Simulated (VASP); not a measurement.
# TiTe2 (P-3m1) in VASP: vibrations by perturbation theory with LDA

Aim: the vibrations by perturbation theory of TiTe2 with LDA.

All numbers are computed with VASP 6.6.1; they aren't measurements. Logs are shortened: lines on timing, memory, paths and dates and some standing lists are left out, and cuts for length are marked.

## Step 1: The cell of the first run

It takes space group P-3m1 (No. 164, trigonal). Conventional cell: a = 3.667 Å, b = 3.667 Å, c = 6.342 Å, α = 90.00°, β = 90.00°, γ = 120.00°. Within 3.7 Å of Ti (site symmetry -3m) lie 6 Te at 2.72 Å and 6 Ti at 3.67 Å. Te (site symmetry 3m) has 3 Ti at 2.72 Å and 9 Te at 3.61 to 3.67 Å within 3.7 Å.

## Step 2: Vibrations by perturbation theory, LDA

INCAR

```
  PREC = Accurate
  ENCUT = 520
  EDIFF = 1E-8
  ISMEAR = -1
  SIGMA = 0.15
  LREAL = False
  LASPH = True
  NELM = 60
  ALGO = Normal
  ISIF = 2
  LWAVE = False
  LCHARG = False
  NBANDS = 19
  IBRION = 8
  NSW = 1
```

KPOINTS

```
Automatic mesh
0
Gamma
  15 15 8
```

POSCAR

```
TiTe2
1.0
    3.6669195179      0.0000000000      0.0000000000
   -1.8334597589      3.1756454561      0.0000000000
    0.0000000000      0.0000000000      6.3418489093
Ti Te
1 2
Direct
    0.0000000000      0.0000000000      0.0000000000
    0.6666666667      0.3333333333      0.2692350620
    0.3333333333      0.6666666667      0.7307649380
```

Potentials or basis: VASP PAW LDA potentials, release 64 (Ti_sv, Te).

Launch:

```sh
> cat potpaw_LDA.64/Ti_sv/POTCAR potpaw_LDA.64/Te/POTCAR > POTCAR
> mpirun -np 1 vasp_std > vasp.out
```

OUTCAR:

```text
PREC = Accurate
   ENCUT = 520
   EDIFF = 1E-8
   ISMEAR = -1
   LREAL = False
   LASPH = True
   NELM = 60
   ISIF = 2
   IBRION = 8
   NSW = 1

 ion  position               nearest neighbor table
   1  0.000  0.000  0.000-   2 2.72   3 2.72   3 2.72   2 2.72   2 2.72   3 2.72
   2  0.667  0.333  0.269-   1 2.72   1 2.72   1 2.72   3 3.61   3 3.61   3 3.61
   3  0.333  0.667  0.731-   1 2.72   1 2.72   1 2.72   2 3.61   2 3.61   2 3.61

  LATTYP: Found a hexagonal cell.
 ALAT       =     3.6669195179
 C/A-ratio  =     1.7294758934

  Lattice vectors:

 A1 = (   3.6669195179,   0.0000000000,   0.0000000000)
 A2 = (  -1.8334597589,   3.1756454561,   0.0000000000)
 A3 = (   0.0000000000,   0.0000000000,   6.3418489093)

Analysis of symmetry for initial positions (statically):
=====================================================================
 Subroutine PRICEL returns:
 Original cell was already a primitive cell.

 Routine SETGRP: Setting up the symmetry group for a
 hexagonal supercell.

 Subroutine GETGRP returns: Found 12 space group operations
 (whereof 12 operations were pure point group operations)
 out of a pool of 24 trial point group operations.

The static configuration has the point symmetry D_3d.

Analysis of symmetry for dynamics (positions and initial velocities):
=====================================================================
 Subroutine PRICEL returns:
 Original cell was already a primitive cell.

 Routine SETGRP: Setting up the symmetry group for a
 hexagonal supercell.

 Subroutine GETGRP returns: Found 12 space group operations
 (whereof 12 operations were pure point group operations)
 out of a pool of 24 trial point group operations.

The dynamic configuration has the point symmetry D_3d.

 Subroutine INISYM returns: Found 12 space group operations
 (whereof 12 operations are pure point group operations),
 and found     1 'primitive' translations

----------------------------------------------------------------------------------------

                                     Primitive cell

  volume of cell :      73.8498

  direct lattice vectors                    reciprocal lattice vectors
     3.666919518  0.000000000  0.000000000     0.272708467  0.157448307  0.000000000
    -1.833459759  3.175645456  0.000000000     0.000000000  0.314896614  0.000000000
     0.000000000  0.000000000  6.341848909     0.000000000  0.000000000  0.157682722

  length of vectors
     3.666919518  3.666919518  6.341848909     0.314896614  0.314896614  0.157682722

  position of ions in fractional coordinates (direct lattice)
     0.000000000  0.000000000  0.000000000
     0.666666667  0.333333333  0.269235062
     0.333333333  0.666666667  0.730764938

  ion indices of the primitive-cell ions
   primitive index   ion index
                 1           1
                 2           2
                 3           3

----------------------------------------------------------------------------------------

 KPOINTS: Automatic mesh

Automatic generation of k-mesh.
 Grid dimensions read from file:
 generate k-points for:   15   15    8

 Generating k-lattice:

  Cartesian coordinates                     Fractional coordinates (reciprocal lattice)
     0.018180564  0.010496554  0.000000000     0.066666667  0.000000000  0.000000000
     0.000000000  0.020993108  0.000000000     0.000000000  0.066666667  0.000000000
     0.000000000  0.000000000  0.019710340     0.000000000  0.000000000  0.125000000

  Length of vectors
     0.020993108  0.020993108  0.019710340

  Shift w.r.t. Gamma in fractional coordinates (k-lattice)
     0.000000000  0.000000000  0.000000000

 Subroutine IBZKPT returns following result:
 ===========================================

 Found    192 irreducible k-points:

 Following reciprocal coordinates:
            Coordinates               Weight
  0.000000  0.000000  0.000000      1.000000
  0.066667  0.000000  0.000000      6.000000
  0.133333  0.000000  0.000000      6.000000
  0.200000 -0.000000  0.000000      6.000000
  0.266667  0.000000  0.000000      6.000000
  0.333333  0.000000  0.000000      6.000000
[... 16 lines left out ...]
  0.333333  0.200000  0.000000     12.000000
  0.400000  0.200000  0.000000      6.000000
[... 21 lines left out ...]
   EDIFFG = 0.1E-06   stopping-criterion for IOM
   NSW    =      1    number of steps for IOM
   IBRION =      8    ionic relax: 0-MD 1-quasi-New 2-CG
   NFREE  =      0    steps in history (QN), initial steepest desc. (CG)
   ISIF   =      2    stress and relaxation
   ISYM   =      2    0-nonsym 1-usesym 2-fastsym
   POTIM  = 0.5000    time-step for ionic-motion
   TEBEG  =    0.0;   TEEND  =   0.0 temperature during run
   PSTRESS=    0.0 pullay stress
   NELECT =      24.0000    total number of electrons
   NUPDOWN=      -1.0000    fix difference up-down
   EMIN   =  10.00;   EMAX   =-10.00  energy-range for DOS
   EFERMI =   0.00;   METHOD = LEGACY
   ISMEAR =    -1;   SIGMA  =   0.15  broadening in eV -4-tet -1-fermi 0-gaus
   EFERMI_NEDOS =   21; number of points for ismear=-14 and -15
   IALGO  =     38    algorithm
   IMIX   =      4    mixing-type and parameters
     AMIX     =   0.40;   BMIX     =  1.00
     AMIX_MAG =   1.60;   BMIX_MAG =  1.00
  volume/ion in A,a.u.               =      24.62       166.12
  Fermi-wavevector in a.u.,A,eV,Ry     =   1.125543  2.126968 17.236505  1.266847
  Thomas-Fermi vector in A             =   2.262221
   LORBIT       =      0    0 simple, 1 ext, 2 COOP (PROOUT), +10 PAW based schemes
   GGA     = CA    functional components
   LHFCALC =     F    Hartree Fock is set to
   AEXX    =    0.0000 exact exchange contribution
   IVDW    =     0    specifies the selected vdW correction
   LEPSILON=     F    determine dielectric tensor
   LRPA    =     F    only Hartree local field effects (RPA)
 non-spin polarized calculation
  energy-cutoff  :      520.00
  volume of cell :       73.85
 maximum number of plane-waves:      2019
   NGX = 13   NGY = 13   NGZ = 23

--------------------------------------- Ionic step        1  -------------------------------------------

 number of electron      24.0000002 magnetization

 Free energy of the ion-electron system (eV)
  ---------------------------------------------------
  ext. energy  EPLUGINS =         0.00000000
  ---------------------------------------------------
  free energy    TOTEN  =       -18.39750684 eV

  energy without entropy =      -18.28593552  energy(sigma->0) =      -18.34172118

 E-fermi :   7.6780     XC(G=0): -10.4854

 val. band max:        7.6729424634   @ k =   0.4667   0.0000   0.0000
 cond. band min:       7.6812964875   @ k =   0.0000   0.4667   0.1250
 fundamental gap:      0.0083540240
 Fermi energy:         7.6780281307

 k-point     1 :       0.0000    0.0000    0.0000
  band No.  band energies     occupation
      1     -48.8446      2.00000
      2     -25.5011      2.00000
      3     -25.5011      2.00000
      4     -25.4816      2.00000
      5      -5.2007      2.00000
      6      -3.4500      2.00000
[... 505 lines left out ...]
      6      -2.8023      2.00000
[... 11 lines left out ...]
     18      12.0925      0.00000
     19      15.3921      0.00000

 [... further k-points ...]

------------------------ aborting loop because EDIFF is reached ----------------------------------------

  FORCE on cell =-STRESS in cart. coord.  units (eV):
  Direction    XX          YY          ZZ          XY          YZ          ZX
  --------------------------------------------------------------------------------------
  -------------------------------------------------------------------------------------
  Total        0.0509836      0.0509836      0.0610017      0.0000000     -0.0000000      0.0000000
  in kB        1.1060929      1.1060929      1.3234373      0.0000000     -0.0000000      0.0000000
  external PRESSURE =       1.1785411 kB  Pullay stress =       0.0000000 kB

 VOLUME and BASIS-vectors are now :
 -----------------------------------------------------------------------------
  energy-cutoff  :      520.00
  volume of cell :       73.85
      direct lattice vectors                 reciprocal lattice vectors
     3.666919518  0.000000000  0.000000000     0.272708467  0.157448307  0.000000000
    -1.833459759  3.175645456  0.000000000     0.000000000  0.314896614  0.000000000
     0.000000000  0.000000000  6.341848909     0.000000000  0.000000000  0.157682722

 POSITION                                       TOTAL-FORCE (eV/Angst)
 -----------------------------------------------------------------------------------
      0.00000      0.00000      0.00000        -0.000000      0.000000      0.000000
      1.83346      1.05855      1.70745         0.000000      0.000000      0.032809
     -0.00000      2.11710      4.63440        -0.000000     -0.000000     -0.032809
 -----------------------------------------------------------------------------------
    total drift:                               -0.000000      0.000000     -0.000000

  FREE ENERGIE OF THE ION-ELECTRON SYSTEM (eV)
  ---------------------------------------------------
  free  energy   TOTEN  =       -18.3975068436 eV

  energy  without entropy=      -18.2859355196  energy(sigma->0) =      -18.34172118

[... ionic steps 2 to 3 ...]

--------------------------------------- Ionic step        4  -------------------------------------------

------------------------ aborting loop because EDIFF is reached ----------------------------------------
[... 11 lines left out ...]
[... ionic steps 8 to 8 ...]

--------------------------------------- Ionic step        9  -------------------------------------------

 Free energy of the ion-electron system (eV)
  ---------------------------------------------------
  ---------------------------------------------------
  free energy    TOTEN  =        -0.06528794 eV

  energy without entropy =       -0.06527351

------------------------ aborting loop because EDIFF is reached ----------------------------------------

 INTERNAL STRAIN TENSOR  FOR ION    2  DIRECTION 3   (eV/Angst):
 -----------------------------------------------------------------------------
    -6.83437 -0.00000  0.00000
    -0.00000 -6.83437 -0.00000
     0.00000  0.00000-12.34486

 INTERNAL STRAIN TENSOR FOR ION    3 for displacements in x,y,z  (eV/Angst):
          X           Y           Z          XY          YZ          ZX
  --------------------------------------------------------------------------------
  x     0.00000    -0.00000     0.00000     2.15656     0.00000     6.10224
  y     2.15656    -2.15656     0.00000    -0.00000     7.32295     0.00000
  z     6.83437     6.83437    12.34486     0.00000     0.00000    -0.00000

 SECOND DERIVATIVES (NOT SYMMETRIZED)
 ------------------------------------
               1X          1Y          1Z          2X          2Y          2Z          3X          3Y          3Z
  1X    -5.590861   -0.000000    0.000000    2.795431    0.000000    0.000000    2.795431    0.000000    0.000000
  1Y    -0.000000   -5.590861    0.000000    0.000000    2.795431    0.000000    0.000000    2.795431    0.000000
  1Z     0.000000    0.000000  -11.918739   -0.000000   -0.000000    5.959370   -0.000000   -0.000000    5.959370
  2X     2.777577    0.000000    0.000000   -3.902644   -0.000000   -0.000000    1.125066    0.000000    0.000000
  2Y     0.000000    2.777577    0.000000   -0.000000   -3.902644    0.000000    0.000000    1.125066    0.000000
  2Z    -0.000000    0.000000    5.949510    0.000000    0.000000   -8.173537    0.000000    0.000000    2.224027
  3X     2.777577    0.000000    0.000000    1.125066    0.000000    0.000000   -3.902644   -0.000000   -0.000000
  3Y     0.000000    2.777577    0.000000    0.000000    1.125066    0.000000   -0.000000   -3.902644    0.000000
  3Z    -0.000000    0.000000    5.949510    0.000000    0.000000    2.224027    0.000000    0.000000   -8.173537

 Eigenvectors and eigenvalues of the dynamical matrix
 ----------------------------------------------------

   1 f  =    8.499050 THz    53.401105 2PiTHz  283.497786 cm-1    35.149230 meV
             X         Y         Z           dx          dy          dz
      0.000000  0.000000  0.000000     0.000000   -0.000000    0.917737
      1.833460  1.058548  1.707448     0.000000   -0.000000   -0.280854
     -0.000000  2.117097  4.634401    -0.000000    0.000000   -0.280854
[... 43 lines left out ...]
   9 f/i=    0.006784 THz     0.042624 2PiTHz    0.226286 cm-1     0.028056 meV
             X         Y         Z           dx          dy          dz
      0.000000  0.000000  0.000000     0.027096    0.395467   -0.000000
      1.833460  1.058548  1.707448     0.044376    0.647662   -0.000000
     -0.000000  2.117097  4.634401     0.044376    0.647662   -0.000000

--------------------------------------------------------------------------------------------------------

 ELASTIC MODULI CONTR FROM IONIC RELAXATION (kBar)
 Direction    XX          YY          ZZ          XY          YZ          ZX
 --------------------------------------------------------------------------------
 XX        -235.0572   -154.7833   -352.0826     -0.0000   -136.2916     -0.0000
 YY        -154.7833   -235.0572   -352.0826     -0.0000    136.2916      0.0000
 ZZ        -352.0826   -352.0826   -635.9634     -0.0000      0.0000      0.0000
 XY          -0.0000     -0.0000     -0.0000    -40.1369      0.0000   -113.5723
 YZ        -136.2916    136.2916      0.0000      0.0000   -462.8003     -0.0000
 ZX          -0.0000      0.0000      0.0000   -113.5723     -0.0000   -321.3662
 --------------------------------------------------------------------------------
```

Wall time 70 min (1 thread of Oxide Virtual Turin-like, shared host); peak memory 2.3 GiB.

Results:

- Highest phonon frequency at Γ, LO-TO splitting left out: 283 cm⁻¹

Phonon frequencies in cm⁻¹ (negative: imaginary):
```tsv
q point	frequencies
(0.000, 0.000, 0.000)	0 0 0 104 104 149 194 194 283
```

Caveat: spin-orbit coupling is left out, which moves the levels of the heavy elements.
